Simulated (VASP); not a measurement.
# NaScTe2 (P1) in VASP: single point with r2SCAN

Aim: the single point of NaScTe2 with r2SCAN.

Program: VASP 6.6.1. These are calculated values, not measurements. Logs are shortened: lines on timing, memory, paths and dates and some standing lists are left out, and cuts for length are marked.

## 1. The cell of the first run

The typed cell holds 4 atoms: a = 4.114 Å, b = 4.099 Å, c = 7.775 Å, α = 74.48°, β = 105.33°, γ = 119.86°.

## 2. Single point, r2SCAN

Input file POSCAR:

```
NaScTe2
1.0
    4.1136601400      0.0093384600     -0.0011975400
   -2.0487429100      3.5498754800      0.0088526700
   -2.0562656400      1.1971354300      7.4020846700
Na Sc Te
1 1 2
Direct
    0.0492740000      0.8858680000      0.9737310000
    0.5405010000      0.5516370000      0.4765860000
    0.2601410000      0.6851300000      0.7283620000
    0.6993350000      0.2751280000      0.2849740000
```

Input file INCAR.step1:

```
SYSTEM = NaScTe2
PREC = Accurate ; ENCUT = 520
ISMEAR = -5 ; SIGMA = 0.0941
LREAL = .FALSE. ; LASPH = .TRUE.
NELM = 100 ; LMAXMIX = 4
GGA = PE ; ALGO = Normal
EDIFF = 1E-4 ; LWAVE = .TRUE.
LCHARG = .FALSE.
```

Input file INCAR.step2:

```
SYSTEM = NaScTe2
PREC = Accurate ; ENCUT = 520
EDIFF = 1E-6 ; ISMEAR = 0
SIGMA = 0.0941 ; LREAL = .FALSE.
LASPH = .TRUE. ; NELM = 100
ALGO = Normal ; ISIF = 2
LWAVE = .FALSE. ; LCHARG = .FALSE.
LMAXMIX = 4 ; METAGGA = R2SCAN
LMIXTAU = .TRUE. ; LORBIT = 10
ISTART = 1
```

Input file KPOINTS:

```
Automatic mesh
0
Gamma
  5 5 3
  0 0.5 0.5
```

Potentials or basis: VASP PAW PBE potentials, release 64 (Na_pv, Sc_sv, Te).

The run is started by

```sh
> cat potpaw_PBE.64/Na_pv/POTCAR potpaw_PBE.64/Sc_sv/POTCAR potpaw_PBE.64/Te/POTCAR > POTCAR
> cp INCAR.step1 INCAR
> mpirun -np 1 vasp_std > vasp.out
> cp INCAR.step2 INCAR
> mpirun -np 1 vasp_std > vasp.out
```

OUTCAR:

```text
SYSTEM = NaScTe2
   PREC = Accurate
   ENCUT = 520
   EDIFF = 1E-6
   ISMEAR = 0
   LREAL = .FALSE.
   LASPH = .TRUE.
   NELM = 100
   ISIF = 2
   METAGGA = R2SCAN
   LORBIT = 10
   ISTART = 1

 ion  position               nearest neighbor table
   1  0.049  0.886  0.974-   3 2.74   4 3.03   3 3.12   3 3.13   4 3.15
   2  0.541  0.552  0.477-   4 2.47   4 2.77   3 2.80   3 2.96   4 3.12   3 3.34
   3  0.260  0.685  0.728-   1 2.74   2 2.80   2 2.96   1 3.12   1 3.13   2 3.34
   4  0.699  0.275  0.285-   2 2.47   2 2.77   1 3.03   2 3.12   1 3.15

  LATTYP: Found a triclinic cell.
 ALAT       =     4.1148445461
 B/A-ratio  =     0.9997147809
 C/A-ratio  =     1.8855060806
 COS(alpha) =     0.0019354012
 COS(beta)  =     0.2610107464
 COS(gamma) =     0.5037831576

  Lattice vectors:

 A1 = (   2.0649172300,   3.5592139400,   0.0076551300)
 A2 = (   4.1136601400,   0.0093384600,  -0.0011975400)
 A3 = (   0.0075227300,   2.3527400500,  -7.3932320000)

Analysis of symmetry for initial positions (statically):
=====================================================================
 Subroutine PRICEL returns:
 Original cell was already a primitive cell.

 Routine SETGRP: Setting up the symmetry group for a
 triclinic supercell.

 Subroutine GETGRP returns: Found  1 space group operations
 (whereof  1 operations were pure point group operations)
 out of a pool of  2 trial point group operations.

The static configuration has the point symmetry C_1 .

Analysis of symmetry for dynamics (positions and initial velocities):
=====================================================================
 Subroutine PRICEL returns:
 Original cell was already a primitive cell.

 Routine SETGRP: Setting up the symmetry group for a
 triclinic supercell.

 Subroutine GETGRP returns: Found  1 space group operations
 (whereof  1 operations were pure point group operations)
 out of a pool of  2 trial point group operations.

The dynamic configuration has the point symmetry C_1 .

 Subroutine INISYM returns: Found  1 space group operations
 (whereof  1 operations are pure point group operations),
 and found     1 'primitive' translations

----------------------------------------------------------------------------------------

                                     Primitive cell

  volume of cell :     108.1846

  direct lattice vectors                    reciprocal lattice vectors
     4.113660140  0.009338460 -0.001197540     0.242787725  0.140008577  0.044801815
[... 100 lines left out ...]
   PSTRESS=    0.0 pullay stress
   NELECT =      30.0000    total number of electrons
   NUPDOWN=      -1.0000    fix difference up-down
   EMIN   =  10.00;   EMAX   =-10.00  energy-range for DOS
   EFERMI =   0.00;   METHOD = LEGACY
   ISMEAR =     0;   SIGMA  =   0.09  broadening in eV -4-tet -1-fermi 0-gaus
   EFERMI_NEDOS =   21; number of points for ismear=-14 and -15
   IALGO  =     38    algorithm
   IMIX   =      4    mixing-type and parameters
     AMIX     =   0.40;   BMIX     =  1.00
     AMIX_MAG =   1.60;   BMIX_MAG =  1.00
  volume/ion in A,a.u.               =      27.05       182.52
  Fermi-wavevector in a.u.,A,eV,Ry     =   1.067563  2.017401 15.506433  1.139691
  Thomas-Fermi vector in A             =   2.203183
   LORBIT       =     10    0 simple, 1 ext, 2 COOP (PROOUT), +10 PAW based schemes
   METAGGA = R2SCAN    functional components
   LHFCALC =     F    Hartree Fock is set to
   AEXX    =    0.0000 exact exchange contribution
   IVDW    =     0    specifies the selected vdW correction
   LEPSILON=     F    determine dielectric tensor
   LRPA    =     F    only Hartree local field effects (RPA)
 non-spin polarized calculation
 Gauss-broadening in eV      SIGMA  =   0.09
  energy-cutoff  :      520.00
  volume of cell :      108.18
 maximum number of plane-waves:      2930
   NGX = 15   NGY = 15   NGZ = 29

 number of electron      29.9999996 magnetization

 Free energy of the ion-electron system (eV)
  ---------------------------------------------------
  ext. energy  EPLUGINS =         0.00000000
  ---------------------------------------------------
  free energy    TOTEN  =       -70.21098472 eV

  energy without entropy =      -70.21098472  energy(sigma->0) =      -70.21098472

 E-fermi :   4.8594     XC(G=0):  -9.5430

 val. band max:        4.4331801957   @ k =   0.0000   0.1000   0.1667
 cond. band min:       5.6930698705   @ k =   0.4000   0.5000   0.1667
 fundamental gap:      1.2598896748
 Fermi energy:         4.8593712284

 k-point     1 :       0.0000    0.1000    0.1667
  band No.  band energies     occupation
      1     -47.3138      2.00000
      2     -25.0280      2.00000
      3     -25.0024      2.00000
      4     -24.9761      2.00000
      5     -20.2683      2.00000
      6     -20.2456      2.00000
[... 505 lines left out ...]
      6     -20.2535      2.00000
[... 11 lines left out ...]
     18       7.2420      0.00000
     19       7.5353      0.00000

 [... further k-points ...]

------------------------ aborting loop because EDIFF is reached ----------------------------------------

  FORCE on cell =-STRESS in cart. coord.  units (eV):
  Direction    XX          YY          ZZ          XY          YZ          ZX
  --------------------------------------------------------------------------------------
  -------------------------------------------------------------------------------------
  Total        5.9119640      5.0730846      5.7275926     -3.3846616      3.1426230     -5.9242201
  in kB       87.5542269     75.1307002     84.8237479    -50.1257158     46.5412050    -87.7357352
  external PRESSURE =      82.5028916 kB  Pullay stress =       0.0000000 kB

 VOLUME and BASIS-vectors are now :
 -----------------------------------------------------------------------------
  energy-cutoff  :      520.00
  volume of cell :      108.18
      direct lattice vectors                 reciprocal lattice vectors
     4.113660140  0.009338460 -0.001197540     0.242787725  0.140008577  0.044801815
    -2.048742910  3.549875480  0.008852670    -0.000652197  0.281437580 -0.045697936
    -2.056265640  1.197135430  7.402084670     0.000040059 -0.000313940  0.135158978

 POSITION                                       TOTAL-FORCE (eV/Angst)
 -----------------------------------------------------------------------------------
     -3.61447      4.31087      7.21542        -0.545876      0.417106      0.383830
      0.11329      2.53383      3.53197        -1.986916      0.783939      2.845051
     -1.83123      3.30650      5.39715        -0.157051      0.217372     -0.606184
      1.72718      1.32435      2.11100         2.689844     -1.418417     -2.622697
 -----------------------------------------------------------------------------------
    total drift:                               -0.009319      0.019556      0.023233

  FREE ENERGIE OF THE ION-ELECTRON SYSTEM (eV)
  ---------------------------------------------------
  free  energy   TOTEN  =       -70.2109847195 eV

  energy  without entropy=      -70.2109847195  energy(sigma->0) =      -70.21098472

 total charge

# of ion       s       p       d       tot
------------------------------------------
    1        0.059   5.991   0.000   6.050
    2        2.196   6.163   1.071   9.430
    3        1.356   2.202   0.013   3.572
    4        1.363   2.280   0.020   3.663
--------------------------------------------------
tot          4.974  16.637   1.105  22.716
```

OUTCAR.step1:

```text
SYSTEM = NaScTe2
   PREC = Accurate
   ENCUT = 520
   ISMEAR = -5
   LREAL = .FALSE.
   LASPH = .TRUE.
[... 763 lines left out ...]
      0.11329      2.53383      3.53197        -1.895288      0.788159      2.698162
     -1.83123      3.30650      5.39715        -0.146539      0.192754     -0.603319
      1.72718      1.32435      2.11100         2.550007     -1.362307     -2.470518
 -----------------------------------------------------------------------------------
    total drift:                                0.000259      0.001374     -0.001298

  FREE ENERGIE OF THE ION-ELECTRON SYSTEM (eV)
  ---------------------------------------------------
  free  energy   TOTEN  =       -17.4287173594 eV

  energy  without entropy=      -17.4287173594  energy(sigma->0) =      -17.42871736
```

Run time: 5.7 min. Hardware: 1 thread of Intel Xeon Platinum 8375C at 2.90GHz (Ice Lake), shared host; peak memory 0.3 GiB.

What came out:

| Quantity | Value |
| --- | --- |
| Free energy | -70.2110 eV |
| Pressure | 8.3 GPa |
| Largest force | 4.016 eV/Å |
| Band gap on the k mesh | 1.26 eV (least direct gap 1.65 eV) |
| Valence electrons inside the program's atomic spheres | Na 6.05; Sc 9.43; Te 3.57, 3.66 |

Forces on the atoms (eV/Å):
```
Na  -0.546  0.417  0.384
Sc  -1.987  0.784  2.845
Te  -0.157  0.217 -0.606
Te   2.690 -1.418 -2.623
```

Levels at points of the mesh, in eV from the valence-band top:
```csv
k point,band 12,band 13,band 14,band 15,band 16,band 17,band 18,band 19
"(0.00, 0.50, 0.50)",-2.12,-1.76,-1.54,-1.13,1.29,2.37,2.74,2.88
```

Caveat: the cell stands under pressure; the PAW data sets were made with another functional, which shifts forces and pressure a little; spin-orbit coupling is left out, which moves the levels of the heavy elements; a shifted mesh leaves out Γ, where band edges can lie. A k mesh can miss the band edges.
